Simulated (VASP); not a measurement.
# Sr2Al2O (P-3m1) in VASP: single point with PBE

Aim: the single point of Sr2Al2O with PBE.

All numbers are computed with VASP 6.6.1; they aren't measurements. Logs are shortened: lines on timing, memory, paths and dates and some standing lists are left out, and cuts for length are marked.

## 1. The cell of the first run

Symmetry: P-3m1, No. 164, trigonal system. The conventional cell has a = 3.816 Å, b = 3.816 Å, c = 9.580 Å, α = 90.00°, β = 90.00°, γ = 120.00°. Sr (site symmetry 3m) has 3 O at 2.65 Å and 3 Al at 3.36 Å within 3.5 Å. Al (site symmetry 3m) has 3 Al at 2.70 Å and 3 Sr at 3.36 Å within 3.6 Å. Within 3.5 Å of O (site symmetry -3m) lie 6 Sr at 2.65 Å.

The cell was generated, and may not be a known phase.

## 2. Single point, PBE

Input file INCAR:

```
SYSTEM = Sr2Al2O
ALGO = Normal
EDIFF = 1E-6
ENCUT = 600
GGA = PE
GGA_COMPAT = .False.
ISIF = 2
ISMEAR = 0
LASPH = .True.
LCHARG = .True.
LELF = .True.
LREAL = .False.
LVHAR = .True.
LWAVE = .False.
NBANDS = 24
NELM = 120
PREC = Accurate
SIGMA = 0.1
```

Input file KPOINTS:

```
k-points
0
Gamma
  6 6 2
  0 0 0
```

Input file POSCAR:

```
Sr2Al2O
1.0
    3.8161645051      0.0000000000      0.0000000000
   -1.9080822526      3.3048954064      0.0000000000
    0.0000000000      0.0000000000      9.5795178690
Sr Al O
2 2 1
Direct
    0.6666666667      0.3333333333      0.8470651639
    0.3333333333      0.6666666667      0.1529348361
    0.6666666667      0.3333333333      0.4181991809
    0.3333333333      0.6666666667      0.5818008191
    0.0000000000      0.0000000000      0.0000000000
```

Potentials or basis: VASP PAW PBE potentials, release 64 (Sr_sv, Al, O).

Run with:

```
$ cat potpaw_PBE.64/Sr_sv/POTCAR potpaw_PBE.64/Al/POTCAR potpaw_PBE.64/O/POTCAR > POTCAR
$ mpirun -np 1 vasp_std > vasp.out
```

OUTCAR:

```text
SYSTEM = Sr2Al2O
   EDIFF = 1E-6
   ENCUT = 600
   GGA = PE
   ISIF = 2
   ISMEAR = 0
   LASPH = .True.
   LREAL = .False.
   NELM = 120
   PREC = Accurate

 ion  position               nearest neighbor table
   1  0.667  0.333  0.847-   5 2.65   5 2.65   5 2.65   4 3.36   4 3.36   4 3.36   2 3.67   2 3.67
                             2 3.67   3 4.11
   2  0.333  0.667  0.153-   5 2.65   5 2.65   5 2.65   3 3.36   3 3.36   3 3.36   1 3.67   1 3.67
                             1 3.67   4 4.11
   3  0.667  0.333  0.418-   4 2.70   4 2.70   4 2.70   2 3.36   2 3.36   2 3.36   1 4.11
   4  0.333  0.667  0.582-   3 2.70   3 2.70   3 2.70   1 3.36   1 3.36   1 3.36   2 4.11
   5  0.000  0.000  0.000-   1 2.65   2 2.65   2 2.65   1 2.65   1 2.65   2 2.65

  LATTYP: Found a hexagonal cell.
 ALAT       =     3.8161645051
 C/A-ratio  =     2.5102476207

  Lattice vectors:

 A1 = (   3.8161645051,   0.0000000000,   0.0000000000)
 A2 = (  -1.9080822526,   3.3048954064,   0.0000000000)
 A3 = (   0.0000000000,   0.0000000000,   9.5795178690)

Analysis of symmetry for initial positions (statically):
=====================================================================
 Subroutine PRICEL returns:
 Original cell was already a primitive cell.

 Routine SETGRP: Setting up the symmetry group for a
 hexagonal supercell.

 Subroutine GETGRP returns: Found 12 space group operations
 (whereof 12 operations were pure point group operations)
 out of a pool of 24 trial point group operations.

The static configuration has the point symmetry D_3d.

Analysis of symmetry for dynamics (positions and initial velocities):
=====================================================================
 Subroutine PRICEL returns:
 Original cell was already a primitive cell.

 Routine SETGRP: Setting up the symmetry group for a
 hexagonal supercell.

 Subroutine GETGRP returns: Found 12 space group operations
 (whereof 12 operations were pure point group operations)
 out of a pool of 24 trial point group operations.

The dynamic configuration has the point symmetry D_3d.

 Subroutine INISYM returns: Found 12 space group operations
 (whereof 12 operations are pure point group operations),
 and found     1 'primitive' translations

----------------------------------------------------------------------------------------

                                     Primitive cell

  volume of cell :     120.8171

  direct lattice vectors                    reciprocal lattice vectors
     3.816164505  0.000000000  0.000000000     0.262043211  0.151290718  0.000000000
    -1.908082253  3.304895406  0.000000000     0.000000000  0.302581437  0.000000000
     0.000000000  0.000000000  9.579517869     0.000000000  0.000000000  0.104389387

  length of vectors
     3.816164505  3.816164505  9.579517869     0.302581437  0.302581437  0.104389387

  position of ions in fractional coordinates (direct lattice)
     0.666666667  0.333333333  0.847065164
     0.333333333  0.666666667  0.152934836
     0.666666667  0.333333333  0.418199181
     0.333333333  0.666666667  0.581800819
     0.000000000  0.000000000  0.000000000

  ion indices of the primitive-cell ions
   primitive index   ion index
                 1           1
                 2           2
                 3           3
                 4           4
                 5           5

----------------------------------------------------------------------------------------

 KPOINTS: k-points

Automatic generation of k-mesh.
 Grid dimensions read from file:
 generate k-points for:    6    6    2

 Generating k-lattice:

  Cartesian coordinates                     Fractional coordinates (reciprocal lattice)
     0.043673868  0.025215120  0.000000000     0.166666667  0.000000000  0.000000000
     0.000000000  0.050430239  0.000000000     0.000000000  0.166666667  0.000000000
     0.000000000  0.000000000  0.052194694     0.000000000  0.000000000  0.500000000

  Length of vectors
     0.050430239  0.050430239  0.052194694

  Shift w.r.t. Gamma in fractional coordinates (k-lattice)
     0.000000000  0.000000000  0.000000000

 Subroutine IBZKPT returns following result:
 ===========================================

 Found     14 irreducible k-points:

 Following reciprocal coordinates:
            Coordinates               Weight
  0.000000  0.000000  0.000000      1.000000
  0.166667  0.000000  0.000000      6.000000
  0.333333  0.000000  0.000000      6.000000
  0.500000  0.000000  0.000000      3.000000
  0.166667  0.166667  0.000000      6.000000
  0.333333  0.166667  0.000000     12.000000
  0.333333  0.333333  0.000000      2.000000
  0.000000  0.000000  0.500000      1.000000
  0.166667  0.000000  0.500000      6.000000
  0.333333  0.000000  0.500000      6.000000
  0.500000  0.000000  0.500000      3.000000
  0.166667  0.166667  0.500000      6.000000
  0.333333  0.166667  0.500000     12.000000
  0.333333  0.333333  0.500000      2.000000
   k-points           NKPTS =     14   k-points in BZ     NKDIM =     14   number of bands    NBANDS=     24
   number of dos      NEDOS =    301   number of ions     NIONS =      5
   total plane-waves  NPLWV =  72000
   dimension x,y,z NGX =    30 NGY =   30 NGZ =   80
   dimension x,y,z NGXF=    60 NGYF=   60 NGZF=  160
   ions per type =               2   2   1
   NGX,Y,Z   is equivalent  to a cutoff of  13.07, 13.07, 13.88 a.u.
   NGXF,Y,Z  is equivalent  to a cutoff of  26.14, 26.14, 27.77 a.u.
 SYSTEM =  Sr2Al2O
   PREC   = accura    normal or accurate (medium, high low for compatibility)
   ISTART =      0    job   : 0-new  1-cont  2-samecut
   ICHARG =      2    charge: 1-file 2-atom 10-const
   ISPIN  =      1    spin polarized calculation?
   LNONCOLLINEAR =      F non collinear calculations
   LSORBIT =      F    spin-orbit coupling
   LASPH  =      T    aspherical Exc in radial PAW
   ENCUT  =  600.0 eV  44.10 Ry    6.64 a.u.   7.62  7.62 19.13*2*pi/ulx,y,z
   NELM   =    120;   NELMIN=  2; NELMDL= -5     # of ELM steps
   EDIFF  = 0.1E-05   stopping-criterion for ELM
   LREAL  =      F    real-space projection
   EDIFFG = 0.1E-04   stopping-criterion for IOM
   NSW    =      0    number of steps for IOM
   IBRION =     -1    ionic relax: 0-MD 1-quasi-New 2-CG
   NFREE  =      0    steps in history (QN), initial steepest desc. (CG)
   ISIF   =      2    stress and relaxation
   ISYM   =      2    0-nonsym 1-usesym 2-fastsym
   POTIM  = 0.5000    time-step for ionic-motion
   TEBEG  =    0.0;   TEEND  =   0.0 temperature during run
   PSTRESS=    0.0 pullay stress
   NELECT =      32.0000    total number of electrons
   NUPDOWN=      -1.0000    fix difference up-down
   EMIN   =  10.00;   EMAX   =-10.00  energy-range for DOS
   EFERMI =   0.00;   METHOD = LEGACY
   ISMEAR =     0;   SIGMA  =   0.10  broadening in eV -4-tet -1-fermi 0-gaus
   EFERMI_NEDOS =   21; number of points for ismear=-14 and -15
   IALGO  =     38    algorithm
   IMIX   =      4    mixing-type and parameters
     AMIX     =   0.40;   BMIX     =  1.00
     AMIX_MAG =   1.60;   BMIX_MAG =  1.00
  volume/ion in A,a.u.               =      24.16       163.06
  Fermi-wavevector in a.u.,A,eV,Ry     =   1.051353  1.986770 15.039114  1.105344
  Thomas-Fermi vector in A             =   2.186393
   LORBIT       =      0    0 simple, 1 ext, 2 COOP (PROOUT), +10 PAW based schemes
   GGA     = PE    functional components
   LHFCALC =     F    Hartree Fock is set to
   AEXX    =    0.0000 exact exchange contribution
   IVDW    =     0    specifies the selected vdW correction
   LEPSILON=     F    determine dielectric tensor
   LRPA    =     F    only Hartree local field effects (RPA)
 non-spin polarized calculation
 Gauss-broadening in eV      SIGMA  =   0.10
  energy-cutoff  :      600.00
  volume of cell :      120.82
 maximum number of plane-waves:      4089
   NGX = 15   NGY = 15   NGZ = 39

 number of electron      32.0000001 magnetization

 Free energy of the ion-electron system (eV)
  ---------------------------------------------------
  ext. energy  EPLUGINS =         0.00000000
  ---------------------------------------------------
  free energy    TOTEN  =       -20.47215902 eV

  energy without entropy =      -20.44598563  energy(sigma->0) =      -20.45907233

 E-fermi :   3.6029     XC(G=0):  -9.0248

 val. band max:        3.5650547693   @ k =   0.3333   0.1667   0.0000
 cond. band min:       3.6752615916   @ k =   0.3333   0.0000   0.0000
 fundamental gap:      0.1102068223
 Fermi energy:         3.6028713390

 k-point     1 :       0.0000    0.0000    0.0000
  band No.  band energies     occupation
      1     -31.8113      2.00000
      2     -31.7527      2.00000
      3     -15.0748      2.00000
      4     -13.6734      2.00000
      5     -13.6492      2.00000
      6     -13.6492      2.00000
[... 16 lines left out ...]
     23       7.8633      0.00000
     24       7.8633      0.00000

 k-point     2 :       0.1667    0.0000    0.0000
  band No.  band energies     occupation
      1     -31.7962      2.00000
      2     -31.7448      2.00000
      3     -15.0641      2.00000
      4     -13.8272      2.00000
      5     -13.7348      2.00000
      6     -13.6937      2.00000
[... 16 lines left out ...]
     23       7.3245      0.00000
     24       8.4409      0.00000

 k-point     3 :       0.3333    0.0000    0.0000
  band No.  band energies     occupation
      1     -31.7639      2.00000
      2     -31.7310      2.00000
      3     -15.1016      2.00000
      4     -14.0539      2.00000
      5     -13.8467      2.00000
      6     -13.7707      2.00000
[... 16 lines left out ...]
     23       7.9897      0.00000
     24       8.2817      0.00000
[... 244 lines left out ...]
 k-point    13 :       0.3333    0.1667    0.5000
  band No.  band energies     occupation
      1     -31.7451      2.00000
      2     -31.7266      2.00000
      3     -15.1137      2.00000
      4     -14.0929      2.00000
      5     -13.9227      2.00000
      6     -13.8202      2.00000
[... 16 lines left out ...]
     23       8.0281      0.00000
     24       8.2763      0.00000

 k-point    14 :       0.3333    0.3333    0.5000
  band No.  band energies     occupation
      1     -31.7300      2.00000
      2     -31.7300      2.00000
      3     -15.0932      2.00000
      4     -14.0498      2.00000
      5     -14.0498      2.00000
      6     -13.8992      2.00000
[... 16 lines left out ...]
     23       7.1727      0.00000
     24       8.5253      0.00000

------------------------ aborting loop because EDIFF is reached ----------------------------------------

  FORCE on cell =-STRESS in cart. coord.  units (eV):
  Direction    XX          YY          ZZ          XY          YZ          ZX
  --------------------------------------------------------------------------------------
  -------------------------------------------------------------------------------------
  Total        0.1007352      0.1007352      0.1007067     -0.0000000      0.0000000      0.0000000
  in kB        1.3358673      1.3358673      1.3354893     -0.0000000      0.0000000      0.0000000
  external PRESSURE =       1.3357413 kB  Pullay stress =       0.0000000 kB

 VOLUME and BASIS-vectors are now :
 -----------------------------------------------------------------------------
  energy-cutoff  :      600.00
  volume of cell :      120.82
      direct lattice vectors                 reciprocal lattice vectors
     3.816164505  0.000000000  0.000000000     0.262043211  0.151290718  0.000000000
    -1.908082253  3.304895406  0.000000000     0.000000000  0.302581437  0.000000000
     0.000000000  0.000000000  9.579517869     0.000000000  0.000000000  0.104389387

 POSITION                                       TOTAL-FORCE (eV/Angst)
 -----------------------------------------------------------------------------------
      1.90808      1.10163      8.11448        -0.000000      0.000000     -0.036962
     -0.00000      2.20326      1.46504         0.000000     -0.000000      0.036962
      1.90808      1.10163      4.00615         0.000000      0.000000     -0.012128
     -0.00000      2.20326      5.57337         0.000000      0.000000      0.012128
      0.00000      0.00000      0.00000         0.000000      0.000000     -0.000000
 -----------------------------------------------------------------------------------
    total drift:                                0.000000     -0.000000      0.000000

  FREE ENERGIE OF THE ION-ELECTRON SYSTEM (eV)
  ---------------------------------------------------
  free  energy   TOTEN  =       -20.4721590207 eV

  energy  without entropy=      -20.4459856347  energy(sigma->0) =      -20.45907233
```

Wall time 1.9 min (1 thread of Intel Xeon (Emerald Rapids), shared host); peak memory 0.28 GiB.

What came out:

```yaml
Free_energy: -20.4722 eV
Pressure: 0.1 GPa
Largest_force: 0.037 eV/Å
Band_gap_on_the_k_mesh: zero (bands 16 and 17 overlap by 2.26 eV)
```

Forces on the atoms (eV/Å):
```
Sr   0.000  0.000 -0.037
Sr   0.000  0.000  0.037
Al   0.000  0.000 -0.012
Al   0.000  0.000  0.012
O    0.000  0.000  0.000
```

The gap in the log of VASP goes by the Fermi energy; the results here count the filled bands.